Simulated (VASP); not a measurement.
# BeTe (F-43m) in VASP: G0W0 quasiparticle levels with PBE

Aim: the G0W0 quasiparticle levels of BeTe with PBE.

Everything below comes from runs of VASP 6.6.1. Logs are shortened: lines on timing, memory, paths and dates and some standing lists are left out, and cuts for length are marked.

### 1 The cell of the first run

It takes space group F-43m (No. 216, cubic). The conventional cell has a = 5.657 Å, b = 5.657 Å, c = 5.657 Å, α = 90.00°, β = 90.00°, γ = 90.00°. Be (site symmetry -43m) has 4 Te at 2.45 Å within 3.2 Å. Within 3.2 Å of Te (site symmetry -43m) lie 4 Be at 2.45 Å.

### 2 G0W0 quasiparticle levels, PBE

Input file POSCAR:

```
BeTe
1.0
    0.0000000000      2.8286228845      2.8286228845
    2.8286228845      0.0000000000      2.8286228845
    2.8286228845      2.8286228845      0.0000000000
Be Te
1 1
Direct
    0.0000000000      0.0000000000      0.0000000000
    0.2500000000      0.2500000000      0.2500000000
```

Input file INCAR.step1:

```
SYSTEM = BeTe
PREC     = Accurate       ! precision mode
ENCUT    = 500            ! plane-wave cutoff, eV
EDIFF    = 1E-8           ! SCF threshold, eV
ISMEAR   = 0              ! smearing method
SIGMA    = 0.01           ! smearing width, eV
LREAL    = .False.        ! projectors in reciprocal space
LASPH    = .True.         ! aspherical terms in the spheres
NELM     = 80             ! most SCF steps
ALGO     = Normal         ! electronic algorithm
LWAVE    = .True.         ! write WAVECAR
LCHARG   = .False.        ! write CHGCAR
GGA      = PE             ! functional
```

Input file INCAR.step2:

```
SYSTEM = BeTe
PREC     = Accurate       ! precision mode
ENCUT    = 500            ! plane-wave cutoff, eV
EDIFF    = 1E-8           ! SCF threshold, eV
ISMEAR   = 0              ! smearing method
SIGMA    = 0.01           ! smearing width, eV
LREAL    = .False.        ! projectors in reciprocal space
LASPH    = .True.         ! aspherical terms in the spheres
NELM     = 1              ! most SCF steps
ALGO     = Exact          ! electronic algorithm
LWAVE    = .True.         ! write WAVECAR
LCHARG   = .False.        ! write CHGCAR
GGA      = PE             ! functional
NBANDS   = 77             ! bands
LOPTICS  = .True.         ! frequency-dependent dielectric function
ISTART   = 1
```

Input file INCAR.step3:

```
SYSTEM = BeTe
PREC     = Accurate       ! precision mode
ENCUT    = 500            ! plane-wave cutoff, eV
EDIFF    = 1E-8           ! SCF threshold, eV
ISMEAR   = 0              ! smearing method
SIGMA    = 0.01           ! smearing width, eV
LREAL    = .False.        ! projectors in reciprocal space
LASPH    = .True.         ! aspherical terms in the spheres
ALGO     = EVGW0          ! electronic algorithm
LWAVE    = .False.        ! write WAVECAR
LCHARG   = .False.        ! write CHGCAR
GGA      = PE             ! functional
NELMGW   = 1            
NBANDS   = 77             ! bands
ENCUTGW  = 80.0           ! cutoff of the response function
NOMEGA   = 96             ! frequency points
PRECFOCK = Fast         
ISTART   = 1            
NBANDSGW = 12           
OMEGAMAX = 20
```

Input file KPOINTS:

```
regular mesh
0
Gamma
  8 8 8
  0 0 0
```

Potentials or basis: VASP PAW PBE potentials, release 64 (Be_GW, Te_GW).

Command:

```
> cat potpaw_PBE.64/Be_GW/POTCAR potpaw_PBE.64/Te_GW/POTCAR > POTCAR
> cp INCAR.step1 INCAR
> mpirun -np 1 vasp_std > vasp.out
> cp INCAR.step2 INCAR
> mpirun -np 1 vasp_std > vasp.out
> cp INCAR.step3 INCAR
> mpirun -np 1 vasp_std > vasp.out
```

OUTCAR:

```text
SYSTEM = BeTe
   PREC = Accurate
   ENCUT = 500
   EDIFF = 1E-8
   ISMEAR = 0
   LREAL = .False.
   LASPH = .True.
   GGA = PE
   NELMGW = 1
   ENCUTGW = 80.0
   PRECFOCK = Fast
   ISTART = 1

 ion  position               nearest neighbor table
   1  0.000  0.000  0.000-   2 2.45   2 2.45   2 2.45   2 2.45
   2  0.250  0.250  0.250-   1 2.45   1 2.45   1 2.45   1 2.45

  LATTYP: Found a face centered cubic cell.
 ALAT       =     5.6572457690

  Lattice vectors:

 A1 = (   0.0000000000,   2.8286228845,   2.8286228845)
 A2 = (   2.8286228845,   0.0000000000,   2.8286228845)
 A3 = (   2.8286228845,   2.8286228845,   0.0000000000)

Analysis of symmetry for initial positions (statically):
=====================================================================
 Subroutine PRICEL returns:
 Original cell was already a primitive cell.

 Routine SETGRP: Setting up the symmetry group for a
 face centered cubic supercell.

 Subroutine GETGRP returns: Found 24 space group operations
 (whereof 24 operations were pure point group operations)
 out of a pool of 48 trial point group operations.

The static configuration has the point symmetry T_d .

Analysis of symmetry for dynamics (positions and initial velocities):
=====================================================================
 Subroutine PRICEL returns:
 Original cell was already a primitive cell.

 Routine SETGRP: Setting up the symmetry group for a
 face centered cubic supercell.

 Subroutine GETGRP returns: Found 24 space group operations
 (whereof 24 operations were pure point group operations)
 out of a pool of 48 trial point group operations.

The dynamic configuration has the point symmetry T_d .

 Subroutine INISYM returns: Found 24 space group operations
 (whereof 24 operations are pure point group operations),
 and found     1 'primitive' translations

----------------------------------------------------------------------------------------

                                     Primitive cell

  volume of cell :      45.2642

  direct lattice vectors                    reciprocal lattice vectors
     0.000000000  2.828622885  2.828622885    -0.176764461  0.176764461  0.176764461
     2.828622885  0.000000000  2.828622885     0.176764461 -0.176764461  0.176764461
     2.828622885  2.828622885  0.000000000     0.176764461  0.176764461 -0.176764461

  length of vectors
     4.000276846  4.000276846  4.000276846     0.306165028  0.306165028  0.306165028

  position of ions in fractional coordinates (direct lattice)
     0.000000000  0.000000000  0.000000000
     0.250000000  0.250000000  0.250000000

  ion indices of the primitive-cell ions
   primitive index   ion index
                 1           1
                 2           2

----------------------------------------------------------------------------------------

 KPOINTS: regular mesh

Automatic generation of k-mesh.
 Grid dimensions read from file:
 generate k-points for:    8    8    8

 Generating k-lattice:

  Cartesian coordinates                     Fractional coordinates (reciprocal lattice)
    -0.022095558  0.022095558  0.022095558     0.125000000  0.000000000  0.000000000
     0.022095558 -0.022095558  0.022095558     0.000000000  0.125000000  0.000000000
     0.022095558  0.022095558 -0.022095558     0.000000000  0.000000000  0.125000000

  Length of vectors
     0.038270628  0.038270628  0.038270628

  Shift w.r.t. Gamma in fractional coordinates (k-lattice)
     0.000000000  0.000000000  0.000000000

 Subroutine IBZKPT returns following result:
 ===========================================

 Found     29 irreducible k-points:

 Following reciprocal coordinates:
            Coordinates               Weight
  0.000000  0.000000  0.000000      1.000000
  0.125000  0.000000  0.000000      8.000000
  0.250000  0.000000  0.000000      8.000000
  0.375000  0.000000  0.000000      8.000000
  0.500000  0.000000  0.000000      4.000000
  0.125000  0.125000  0.000000      6.000000
[... 16 lines left out ...]
  0.500000  0.250000  0.125000     48.000000
 -0.375000  0.250000  0.125000     24.000000
 [... further k-points ...]
   k-points           NKPTS =     29   k-points in BZ     NKDIM =    512   number of bands    NBANDS=     77
   number of dos      NEDOS =    301   number of ions     NIONS =      2
   total plane-waves  NPLWV =  27000
   dimension x,y,z NGX =    30 NGY =   30 NGZ =   30
   dimension x,y,z NGXF=    60 NGYF=   60 NGZF=   60
   ions per type =               1   1
   NGX,Y,Z   is equivalent  to a cutoff of  12.47, 12.47, 12.47 a.u.
   NGXF,Y,Z  is equivalent  to a cutoff of  24.94, 24.94, 24.94 a.u.
 SYSTEM =  BeTe
   PREC   = accura    normal or accurate (medium, high low for compatibility)
   ISTART =      1    job   : 0-new  1-cont  2-samecut
   ICHARG =      0    charge: 1-file 2-atom 10-const
   ISPIN  =      1    spin polarized calculation?
   LNONCOLLINEAR =      F non collinear calculations
   LSORBIT =      F    spin-orbit coupling
   LASPH  =      T    aspherical Exc in radial PAW
   ENCUT  =  500.0 eV  36.75 Ry    6.06 a.u.   7.29  7.29  7.29*2*pi/ulx,y,z
   NELM   =     60;   NELMIN=  2; NELMDL=  0     # of ELM steps
   EDIFF  = 0.1E-07   stopping-criterion for ELM
   LREAL  =      F    real-space projection
   EDIFFG = 0.1E-06   stopping-criterion for IOM
   NSW    =      0    number of steps for IOM
   IBRION =     -1    ionic relax: 0-MD 1-quasi-New 2-CG
   NFREE  =      0    steps in history (QN), initial steepest desc. (CG)
   ISIF   =      0    stress and relaxation
   ISYM   =      3    0-nonsym 1-usesym 2-fastsym
   POTIM  = 0.5000    time-step for ionic-motion
   TEBEG  =    0.0;   TEEND  =   0.0 temperature during run
   PSTRESS=    0.0 pullay stress
   NELECT =       8.0000    total number of electrons
   NUPDOWN=      -1.0000    fix difference up-down
   EMIN   =  10.00;   EMAX   =-10.00  energy-range for DOS
   EFERMI =   0.00;   METHOD = LEGACY
   ISMEAR =     0;   SIGMA  =   0.01  broadening in eV -4-tet -1-fermi 0-gaus
   EFERMI_NEDOS =   21; number of points for ismear=-14 and -15
   IALGO  =     38    algorithm
   IMIX   =      4    mixing-type and parameters
     AMIX     =   0.40;   BMIX     =  1.00
     AMIX_MAG =   1.60;   BMIX_MAG =  1.00
  volume/ion in A,a.u.               =      22.63       152.73
  Fermi-wavevector in a.u.,A,eV,Ry     =   0.918727  1.736142 11.484122  0.844059
  Thomas-Fermi vector in A             =   2.043841
   LORBIT       =      0    0 simple, 1 ext, 2 COOP (PROOUT), +10 PAW based schemes
   GGA     = PE    functional components
   LHFCALC =     T    Hartree Fock is set to
   PRECFOCK=fast      Normal, Fast or Accurate (Low or Medium for compatibility)
   ENCUT4O =  -1.0   cutoff for four orbital integrals eV
   NKREDX  =     1    reduce k-point grid by
   NKREDY  =     1    reduce k-point grid by
   NKREDZ  =     1    reduce k-point grid by
   AEXX    =    1.0000 exact exchange contribution
   HFSCREEN=    0.0000 screening length (either q_TF or 0.3 A-1)
   HFSCREENC=   0.0000 screening length for correlation (either q_TF or 0.3 A-1)
   ENCUTFOCK=  -1.0 apply spherical cutoff to Coloumb kernel
   IVDW    =     0    specifies the selected vdW correction
   LEPSILON=     F    determine dielectric tensor
   LRPA    =     F    only Hartree local field effects (RPA)
   LRPAFORCE           =     F    calculate RPA forces
   ENCUTGW             =  80.0    cutoff for response function in eV
   ENCUTGWSOFT         =  64.0    soft cutoff for Coulomb kernel in GW response function in eV
   ENCUTLF             =  -1.0    cutoff for local field effects
   NELMGW              =     1    number of iterations in solving QP/BSE equation
   NELMHF              =     1    number of iterations in the inner HF iteration
   NKREDLFX            =     1    NKREDLFY  =   1   NKREDLFZ  =   1
 non-spin polarized calculation
 Gauss-broadening in eV      SIGMA  =   0.01
  energy-cutoff  :      500.00
  volume of cell :       45.26
 maximum number of plane-waves:      1174
 NGX is ok and might be reduce to    30
   NGX = 15   NGY = 15   NGZ = 15
 maximum number of plane-waves:        80
 NGX is ok and might be reduce to    14

 QP shifts <psi_nk| G(iteration)W_0 |psi_nk>: iteration 1
 for sc-GW calculations column KS-energies equals QP-energies in previous step
 and V_xc(KS)=  KS-energies - (<T + V_ion + V_H > + <T+V_H+V_ion>^1  + <V_x>^1)

 k-point   1 :       0.0000    0.0000    0.0000
  band No.  KS-energies  QP-energies   sigma(KS)   V_xc(KS)     V^pw_x(r,r')   Z            occupation Imag(sigma)

      1      -7.5205      -8.0873     -11.5727     -10.7698     -17.5983       0.7060       2.0000       1.1292
      2       4.6907       4.2142     -11.6638     -11.0583     -12.7114       0.7871       2.0000       0.0308
      3       4.6907       4.2142     -11.6638     -11.0583     -12.7114       0.7871       2.0000       0.0308
      4       4.6907       4.2142     -11.6638     -11.0583     -12.7114       0.7871       2.0000       0.0308
      5       8.3189       8.7555      -8.7456      -9.3090      -4.8677       0.7748       0.0000      -0.0604
      6       8.3189       8.7555      -8.7456      -9.3090      -4.8677       0.7748       0.0000      -0.0604
      7       8.3189       8.7555      -8.7456      -9.3090      -4.8677       0.7748       0.0000      -0.0604
      8       8.4113       9.0473      -8.8051      -9.6208      -4.8901       0.7797       0.0000      -0.0617
      9      12.9865      13.1117      -7.6752      -7.8435      -2.4593       0.7435       0.0000      -0.1691
     10      15.0952      15.4439      -8.7274      -9.1843      -3.7660       0.7630       0.0000      -0.2474
     11      15.0952      15.4439      -8.7274      -9.1843      -3.7660       0.7630       0.0000      -0.2474
     12      15.9876      16.1681      -7.5456      -7.7838      -2.1167       0.7583       0.0000      -0.3018

 k-point   2 :       0.1250    0.0000    0.0000
  band No.  KS-energies  QP-energies   sigma(KS)   V_xc(KS)     V^pw_x(r,r')   Z            occupation Imag(sigma)
[... 353 lines left out ...]
      1      -5.9760      -6.3507     -11.8925     -11.3713     -17.3532       0.7189       2.0000       0.8731
      2      -0.3522      -1.0988     -10.7254      -9.6761     -13.7323       0.7115       2.0000       0.1369
      3       1.8421       1.1787     -11.0058     -10.1259     -12.9831       0.7540       2.0000       0.0625
      4       2.8240       2.2205     -11.1407     -10.3541     -12.7292       0.7672       2.0000       0.0463
      5       8.8850       9.3030      -8.5065      -9.0462      -4.4150       0.7745       0.0000      -0.0675
      6       9.0918       9.3980      -8.5286      -8.9226      -4.5274       0.7772       0.0000      -0.0678
      7      11.3355      11.8598      -9.0212      -9.7292      -4.1398       0.7406       0.0000      -0.1176
      8      12.4211      12.8603      -8.7931      -9.3932      -3.5922       0.7318       0.0000      -0.1618
      9      13.2349      13.4722      -8.3322      -8.6455      -3.5501       0.7575       0.0000      -0.1685
     10      16.3488      16.6549      -8.3598      -8.7678      -2.7649       0.7503       0.0000      -0.3948
     11      16.6039      16.8694      -7.9971      -8.3469      -2.4922       0.7591       0.0000      -0.4070
     12      17.2760      17.6914      -9.2119      -9.7750      -3.1263       0.7376       0.0000      -0.5857

 [... further k-points ...]
```

Wall time 24 min (1 thread of AMD EPYC 9R45 (Zen 5), shared host); peak memory 1.2 GiB.

Results:

- Quasiparticle gap: 2.68 eV
- Least direct quasiparticle gap: 4.54 eV
- Band gap of the starting levels on the mesh: 2.01 eV
- Least direct gap of the starting levels on the mesh: 3.63 eV

Caveat: bands, screening cutoff and mesh are small and nothing is extrapolated, so the quasiparticle values aren't converged; spin-orbit coupling is left out, which moves the levels of the heavy elements.
